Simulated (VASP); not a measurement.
# C (Cmme) in VASP: single point with PBE

Aim: the single point of C with PBE.

Program: VASP 6.6.1. These are calculated values, not measurements. Logs are shortened: lines on timing, memory, paths and dates and some standing lists are left out, and cuts for length are marked.

### Step 1. The cell of the first run

Symmetry: Cmme, No. 67, orthorhombic system. The conventional cell has a = 4.548 Å, b = 5.381 Å, c = 3.018 Å, α = 90.00°, β = 90.00°, γ = 90.00°. Within 2.1 Å of C (site symmetry 222) lie 4 C at 1.55 Å. C (site symmetry m) has 5 C at 1.55 to 2.10 Å within 2.1 Å.

### Step 2. Single point, PBE

Input file INCAR:

```
ALGO     = Normal         # electronic algorithm
EDIFF    = 1E-6           # SCF threshold, eV
ENCUT    = 600            # plane-wave cutoff, eV
GGA      = PE             # functional
GGA_COMPAT= False        
ISIF     = 2              # what is computed and relaxed
ISMEAR   = 0              # smearing method
LASPH    = True           # aspherical terms in the spheres
LCHARG   = False          # write CHGCAR
LREAL    = False          # projectors in reciprocal space
LWAVE    = False          # write WAVECAR
NBANDS   = 21             # bands
NELM     = 120            # most SCF steps
PREC     = Accurate       # precision mode
SIGMA    = 0.02           # smearing width, eV
```

Input file KPOINTS:

```
k-points
0
Gamma
  8 8 10
```

Input file POSCAR:

```
C
1.0
    2.2740249575     -2.6906349877      0.0000000000
    2.2740249575      2.6906349877      0.0000000000
    0.0000000000      0.0000000000      3.0184037907
C
6
Direct
    0.2500000000      0.2500000000      0.0000000000
    0.7500000000      0.7500000000      0.0000000000
    0.6038119483      0.3961880517      0.7058667185
    0.1038119483      0.8961880517      0.2941332815
    0.3961880517      0.6038119483      0.2941332815
    0.8961880517      0.1038119483      0.7058667185
```

Potentials or basis: VASP PAW PBE potentials, release 64 (C).

On the command line:

```bash
> cat potpaw_PBE.64/C/POTCAR > POTCAR
> mpirun -np 1 vasp_std > vasp.out
```

OUTCAR:

```text
EDIFF = 1E-6
   ENCUT = 600
   GGA = PE
   ISIF = 2
   ISMEAR = 0
   LASPH = True
   LREAL = False
   NELM = 120
   PREC = Accurate

 ion  position               nearest neighbor table
   1  0.250  0.250  0.000-   3 1.55   4 1.55   5 1.55   6 1.55
   2  0.750  0.750  0.000-   3 1.55   4 1.55   5 1.55   6 1.55
   3  0.604  0.396  0.706-   1 1.55   2 1.55   6 1.57   5 1.67
   4  0.104  0.896  0.294-   1 1.55   2 1.55   5 1.57   6 1.67
   5  0.396  0.604  0.294-   1 1.55   2 1.55   4 1.57   3 1.67
   6  0.896  0.104  0.706-   1 1.55   2 1.55   3 1.57   4 1.67

  LATTYP: Found a base centered orthorhombic cell.
 ALAT       =     4.5480499150
 B/A-ratio  =     1.1832038073
 C/A-ratio  =     0.6636698909

  Lattice vectors:

 A1 = (   2.2740249575,  -2.6906349877,   0.0000000000)
 A2 = (   2.2740249575,   2.6906349877,   0.0000000000)
 A3 = (   0.0000000000,   0.0000000000,   3.0184037907)

Analysis of symmetry for initial positions (statically):
=====================================================================
 Subroutine PRICEL returns:
 Original cell was already a primitive cell.

 Routine SETGRP: Setting up the symmetry group for a
 base centered orthorhombic supercell.

 Subroutine GETGRP returns: Found  8 space group operations
 (whereof  4 operations were pure point group operations)
 out of a pool of  8 trial point group operations.

The static configuration has the point symmetry C_2h.
 The point group associated with its full space group is D_2h.

Analysis of symmetry for dynamics (positions and initial velocities):
=====================================================================
 Subroutine PRICEL returns:
 Original cell was already a primitive cell.

 Routine SETGRP: Setting up the symmetry group for a
 base centered orthorhombic supercell.

 Subroutine GETGRP returns: Found  8 space group operations
 (whereof  4 operations were pure point group operations)
 out of a pool of  8 trial point group operations.

The dynamic configuration has the point symmetry C_2h.
 The point group associated with its full space group is D_2h.

 Subroutine INISYM returns: Found  8 space group operations
 (whereof  4 operations are pure point group operations),
 and found     1 'primitive' translations

----------------------------------------------------------------------------------------

                                     Primitive cell

  volume of cell :      36.9366

  direct lattice vectors                    reciprocal lattice vectors
     2.274024957 -2.690634988  0.000000000     0.219874456 -0.185829740  0.000000000
     2.274024957  2.690634988  0.000000000     0.219874456  0.185829740  0.000000000
     0.000000000  0.000000000  3.018403791     0.000000000  0.000000000  0.331300936

  length of vectors
     3.522883215  3.522883215  3.018403791     0.287884471  0.287884471  0.331300936

  position of ions in fractional coordinates (direct lattice)
     0.250000000  0.250000000  0.000000000
     0.750000000  0.750000000  0.000000000
     0.603811948  0.396188052  0.705866718
     0.103811948  0.896188052  0.294133282
     0.396188052  0.603811948  0.294133282
     0.896188052  0.103811948  0.705866718

  ion indices of the primitive-cell ions
   primitive index   ion index
                 1           1
                 2           2
                 3           3
                 4           4
                 5           5
                 6           6

----------------------------------------------------------------------------------------

 KPOINTS: k-points

Automatic generation of k-mesh.
 Grid dimensions read from file:
 generate k-points for:    8    8   10

 Generating k-lattice:

  Cartesian coordinates                     Fractional coordinates (reciprocal lattice)
     0.027484307 -0.023228717  0.000000000     0.125000000  0.000000000  0.000000000
     0.027484307  0.023228717  0.000000000     0.000000000  0.125000000  0.000000000
     0.000000000  0.000000000  0.033130094     0.000000000  0.000000000  0.100000000

  Length of vectors
     0.035985559  0.035985559  0.033130094

  Shift w.r.t. Gamma in fractional coordinates (k-lattice)
     0.000000000  0.000000000  0.000000000

 Subroutine IBZKPT returns following result:
 ===========================================

 Found    126 irreducible k-points:

 Following reciprocal coordinates:
            Coordinates               Weight
  0.000000  0.000000  0.000000      1.000000
  0.125000  0.000000  0.000000      4.000000
  0.250000  0.000000  0.000000      4.000000
  0.375000  0.000000  0.000000      4.000000
  0.500000  0.000000  0.000000      2.000000
  0.125000  0.125000  0.000000      2.000000
[... 16 lines left out ...]
  0.125000  0.000000  0.100000      8.000000
  0.250000  0.000000  0.100000      8.000000
 [... further k-points ...]
   k-points           NKPTS =    126   k-points in BZ     NKDIM =    126   number of bands    NBANDS=     21
   number of dos      NEDOS =    301   number of ions     NIONS =      6
   total plane-waves  NPLWV =  18816
   dimension x,y,z NGX =    28 NGY =   28 NGZ =   24
   dimension x,y,z NGXF=    56 NGYF=   56 NGZF=   48
   ions per type =               6
   NGX,Y,Z   is equivalent  to a cutoff of  13.21, 13.21, 13.22 a.u.
   NGXF,Y,Z  is equivalent  to a cutoff of  26.43, 26.43, 26.44 a.u.
 SYSTEM =  unknown system
   PREC   = accura    normal or accurate (medium, high low for compatibility)
   ISTART =      0    job   : 0-new  1-cont  2-samecut
   ICHARG =      2    charge: 1-file 2-atom 10-const
   ISPIN  =      1    spin polarized calculation?
   LNONCOLLINEAR =      F non collinear calculations
   LSORBIT =      F    spin-orbit coupling
   LASPH  =      T    aspherical Exc in radial PAW
   ENCUT  =  600.0 eV  44.10 Ry    6.64 a.u.   7.04  7.04  6.03*2*pi/ulx,y,z
   NELM   =    120;   NELMIN=  2; NELMDL= -5     # of ELM steps
   EDIFF  = 0.1E-05   stopping-criterion for ELM
   LREAL  =      F    real-space projection
   EDIFFG = 0.1E-04   stopping-criterion for IOM
   NSW    =      0    number of steps for IOM
   IBRION =     -1    ionic relax: 0-MD 1-quasi-New 2-CG
   NFREE  =      0    steps in history (QN), initial steepest desc. (CG)
   ISIF   =      2    stress and relaxation
   ISYM   =      2    0-nonsym 1-usesym 2-fastsym
   POTIM  = 0.5000    time-step for ionic-motion
   TEBEG  =    0.0;   TEEND  =   0.0 temperature during run
   PSTRESS=    0.0 pullay stress
   NELECT =      24.0000    total number of electrons
   NUPDOWN=      -1.0000    fix difference up-down
   EMIN   =  10.00;   EMAX   =-10.00  energy-range for DOS
   EFERMI =   0.00;   METHOD = LEGACY
   ISMEAR =     0;   SIGMA  =   0.02  broadening in eV -4-tet -1-fermi 0-gaus
   EFERMI_NEDOS =   21; number of points for ismear=-14 and -15
   IALGO  =     38    algorithm
   IMIX   =      4    mixing-type and parameters
     AMIX     =   0.40;   BMIX     =  1.00
     AMIX_MAG =   1.60;   BMIX_MAG =  1.00
  volume/ion in A,a.u.               =       6.16        41.54
  Fermi-wavevector in a.u.,A,eV,Ry     =   1.417945  2.679528 27.355448  2.010569
  Thomas-Fermi vector in A             =   2.539122
   LORBIT       =      0    0 simple, 1 ext, 2 COOP (PROOUT), +10 PAW based schemes
   GGA     = PE    functional components
   LHFCALC =     F    Hartree Fock is set to
   AEXX    =    0.0000 exact exchange contribution
   IVDW    =     0    specifies the selected vdW correction
   LEPSILON=     F    determine dielectric tensor
   LRPA    =     F    only Hartree local field effects (RPA)
 non-spin polarized calculation
 Gauss-broadening in eV      SIGMA  =   0.02
  energy-cutoff  :      600.00
  volume of cell :       36.94
 maximum number of plane-waves:      1252
   NGX = 15   NGY = 15   NGZ = 13

 number of electron      24.0000004 magnetization

 Free energy of the ion-electron system (eV)
  ---------------------------------------------------
  ext. energy  EPLUGINS =         0.00000000
  ---------------------------------------------------
  free energy    TOTEN  =       -49.69052571 eV

  energy without entropy =      -49.69052571  energy(sigma->0) =      -49.69052571

 E-fermi :   9.9530     XC(G=0): -12.7815

 val. band max:        9.7532975574   @ k =   0.5000   0.5000   0.5000
 cond. band min:      10.9010235999   @ k =   0.5000   0.5000   0.0000
 fundamental gap:      1.1477260425
 Fermi energy:         9.9530200131

 k-point     1 :       0.0000    0.0000    0.0000
  band No.  band energies     occupation
      1     -12.3941      2.00000
      2      -5.8157      2.00000
      3      -3.3661      2.00000
      4      -3.1470      2.00000
      5       0.3221      2.00000
      6       1.7919      2.00000
[... 13 lines left out ...]
     20      20.2280      0.00000
     21      20.6281      0.00000

 k-point     2 :       0.1250    0.0000    0.0000
  band No.  band energies     occupation
      1     -12.2515      2.00000
      2      -6.4732      2.00000
      3      -3.1118      2.00000
      4      -2.8243      2.00000
      5       0.3116      2.00000
      6       1.6960      2.00000
[... 13 lines left out ...]
     20      19.0768      0.00000
     21      21.8480      0.00000

 k-point     3 :       0.2500    0.0000    0.0000
  band No.  band energies     occupation
      1     -11.8267      2.00000
      2      -7.7236      2.00000
      3      -2.9051      2.00000
      4      -1.8545      2.00000
      5      -0.1431      2.00000
      6       1.3125      2.00000
[... 13 lines left out ...]
     20      19.0329      0.00000
     21      21.9585      0.00000
[... 457 lines left out ...]
 k-point    23 :       0.1250    0.0000    0.1000
  band No.  band energies     occupation
      1     -12.1294      2.00000
      2      -6.3674      2.00000
      3      -3.4485      2.00000
      4      -2.7365      2.00000
      5      -0.2468      2.00000
      6       1.3899      2.00000
[... 13 lines left out ...]
     20      19.2241      0.00000
     21      21.4708      0.00000

 k-point    24 :       0.2500    0.0000    0.1000
  band No.  band energies     occupation
      1     -11.7053      2.00000
      2      -7.6144      2.00000
      3      -3.1690      2.00000
      4      -1.7493      2.00000
      5      -0.4521      2.00000
      6       0.4921      2.00000
[... 13 lines left out ...]
     20      19.2828      0.00000
     21      22.0182      0.00000

 [... further k-points ...]

------------------------ aborting loop because EDIFF is reached ----------------------------------------

  FORCE on cell =-STRESS in cart. coord.  units (eV):
  Direction    XX          YY          ZZ          XY          YZ          ZX
  --------------------------------------------------------------------------------------
  -------------------------------------------------------------------------------------
  Total        0.0432944     -0.0227093     -0.0086684      0.0000000      0.0000000      0.0000000
  in kB        1.8779556     -0.9850482     -0.3760040      0.0000000      0.0000000      0.0000000
  external PRESSURE =       0.1723011 kB  Pullay stress =       0.0000000 kB

 VOLUME and BASIS-vectors are now :
 -----------------------------------------------------------------------------
  energy-cutoff  :      600.00
  volume of cell :       36.94
      direct lattice vectors                 reciprocal lattice vectors
     2.274024957 -2.690634988  0.000000000     0.219874456 -0.185829740  0.000000000
     2.274024957  2.690634988  0.000000000     0.219874456  0.185829740  0.000000000
     0.000000000  0.000000000  3.018403791     0.000000000  0.000000000  0.331300936

 POSITION                                       TOTAL-FORCE (eV/Angst)
 -----------------------------------------------------------------------------------
      1.13701      0.00000      0.00000         0.000000      0.000000      0.000000
      3.41104      0.00000      0.00000         0.000000      0.000000      0.000000
      2.27402     -0.55864      2.13059         0.000000     -0.013187     -0.022675
      2.27402      2.13199      0.88781         0.000000     -0.013187      0.022675
      2.27402      0.55864      0.88781         0.000000      0.013187      0.022675
      2.27402     -2.13199      2.13059         0.000000      0.013187     -0.022675
 -----------------------------------------------------------------------------------
    total drift:                               -0.000000     -0.000000     -0.000000

  FREE ENERGIE OF THE ION-ELECTRON SYSTEM (eV)
  ---------------------------------------------------
  free  energy   TOTEN  =       -49.6905257073 eV

  energy  without entropy=      -49.6905257073  energy(sigma->0) =      -49.69052571
```

It took 90 s on 1 thread of Oxide Virtual Turin-like, shared host; peak memory 0.17 GiB.

What came out:

| Property | Result |
| --- | --- |
| Free energy | -49.6905 eV |
| Pressure | 0.0 GPa |
| Largest force | 0.026 eV/Å |
| Band gap on the k mesh | 1.15 eV (least direct gap 3.48 eV) |

Forces in eV/Å, atoms in the order of the input:
```
C    0.000  0.000  0.000
C    0.000  0.000  0.000
C    0.000 -0.013 -0.023
C    0.000 -0.013  0.023
C    0.000  0.013  0.023
C    0.000  0.013 -0.023
```

Stress tensor (GPa, compression positive):
```
 0.19  0.00  0.00
 0.00 -0.10  0.00
 0.00  0.00 -0.04
```

A k mesh can miss the band edges.
